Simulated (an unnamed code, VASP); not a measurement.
# One calculation of In2O3, two programs

Contents of POSCAR:

```
In2O3
1.0
    2.7262828291      1.5740201252      4.8057967683
   -2.7262828291      1.5740201252      4.8057967683
    0.0000000000     -3.1480402506      4.8057967682
In O
4 6
Direct
    0.8574230602      0.8574230602      0.8574230602
    0.3574230602      0.3574230602      0.3574230602
    0.1425769398      0.1425769398      0.1425769398
    0.6425769398      0.6425769398      0.6425769398
    0.4537682870      0.0462317130      0.7500000000
    0.0462317130      0.7500000000      0.4537682870
    0.5462317130      0.9537682870      0.2500000000
    0.2500000000      0.5462317130      0.9537682870
    0.9537682870      0.2500000000      0.5462317130
    0.7500000000      0.4537682870      0.0462317130
```

File INCAR.step1:

```
SYSTEM = In2O3
PREC = Accurate
ENCUT = 520
ISMEAR = 0
SIGMA = 0.01
LREAL = .FALSE.
LASPH = .TRUE.
NELM = 80
NBANDS = 55
GGA = PE
ALGO = Normal
EDIFF = 1E-4
LWAVE = .TRUE.
LCHARG = .FALSE.
```

Contents of INCAR.step2:

```
SYSTEM = In2O3
PREC = Accurate
ENCUT = 520
EDIFF = 1E-6
ISMEAR = 0
SIGMA = 0.01
LREAL = .FALSE.
LASPH = .TRUE.
NELM = 80
ALGO = Normal
ISIF = 2
LWAVE = .FALSE.
LCHARG = .TRUE.
METAGGA = R2SCAN
LMIXTAU = .TRUE.
LELF = .TRUE.
LVHAR = .TRUE.
NBANDS = 55
ISTART = 1
```

Contents of KPOINTS:

```
Automatic mesh
0
G
  6 6 6
  0 0 0
```

Input for the unnamed code:

```yaml
crystal:
  lattice:
    - [2.7262828291, 1.5740201252, 4.8057967683]
    - [-2.7262828291, 1.5740201252, 4.8057967683]
    - [0.0, -3.1480402506, 4.8057967682]
  atoms:
    - { symbol: In, position: [0.8574230602, 0.8574230602, 0.8574230602] }
    - { symbol: In, position: [0.3574230602, 0.3574230602, 0.3574230602] }
    - { symbol: In, position: [0.1425769398, 0.1425769398, 0.1425769398] }
    - { symbol: In, position: [0.6425769398, 0.6425769398, 0.6425769398] }
    - { symbol: O, position: [0.453768287, 0.046231713, 0.75] }
    - { symbol: O, position: [0.046231713, 0.75, 0.453768287] }
    - { symbol: O, position: [0.546231713, 0.953768287, 0.25] }
    - { symbol: O, position: [0.25, 0.546231713, 0.953768287] }
    - { symbol: O, position: [0.953768287, 0.25, 0.546231713] }
    - { symbol: O, position: [0.75, 0.453768287, 0.046231713] }
kpoints:
  mp_grid: { grid: [6, 6, 6] }
  band_path:
    path:
      - [0.0, 0.0, 0.0]
      - [0.5, 0.5, 0.5]
      - [0.7618181098, 0.2381818902, 0.5]
      - [0.5, -0.2381818902, 0.2381818902]
      - [0.5, 0.0, 0.0]
      - [0.3690909451, -0.3690909451, 0.0]
      - [0.6309090549, 0.0, 0.3690909451]
      - [0.5, 0.0, 0.5]
      - [0.03125, 0.03125, 0.322917]
    npoints: 1
hamiltonian:
  xc: r2scan
scf:
  occupations: { method: fixed }
  n_extra_bands: 6
output:
  forces: true
  stress: true
  eigenvalues: true
```

Change from the starting cell: hydrostatic strain -1.0%.

Alike in both runs: task single point; functional r2SCAN; k mesh 6 × 6 × 6; no spin polarisation.

|  | VASP | unnamed code |
| --- | --- | --- |
| version | VASP 6.6.1 | unnamed code |
| potentials or method | VASP PAW PBE potentials, release 64 (In_d, O) | plane waves, PAW |
| plane-wave cutoff (eV) | 520 | 500 |
| occupations | gaussian, width 0.01 eV | fixed |
| valence electrons in the cell | 88 | 88 |

|  | VASP | unnamed code | unnamed code less VASP |
| --- | --- | --- | --- |
| gap on the k mesh at the Fermi level (eV) | 2.03 | 2.01 | -0.012 |
| pressure (GPa) | 7.0 | 5.8 | -1.18 |
| traceless stress, the component that is largest in VASP (GPa) | -0.91 | -0.81 | +0.093 |
| rms of the force components (eV/Å) | 0.010 | 0.000 | -0.0097 |

VASP's potentials were made for PBE, not for r2SCAN. Atom by atom the forces differ by 0.010 eV/Å (rms over components).

Cost of the runs:

|  | unnamed code | VASP |
| --- | --- | --- |
| wall time | 10 s | not given |
| run on | 2 threads | 1 core |
| processor | AMD EPYC 7R13 (Zen 3) | Intel Xeon 6975P-C (Granite Rapids) |
| launch command | `dft run input.yaml --threads 2 --pin off --max-ram 29491MiB --backend cpu --events-out ev --progress --plain --runs-dir out` | `mpirun -np 1 vasp_std > vasp.out` |

Each run was timed once on a host shared with other jobs, which can slow it. A run may also have computed things that aren't shown. The unnamed code was a development build. These times show the scale of the cost.
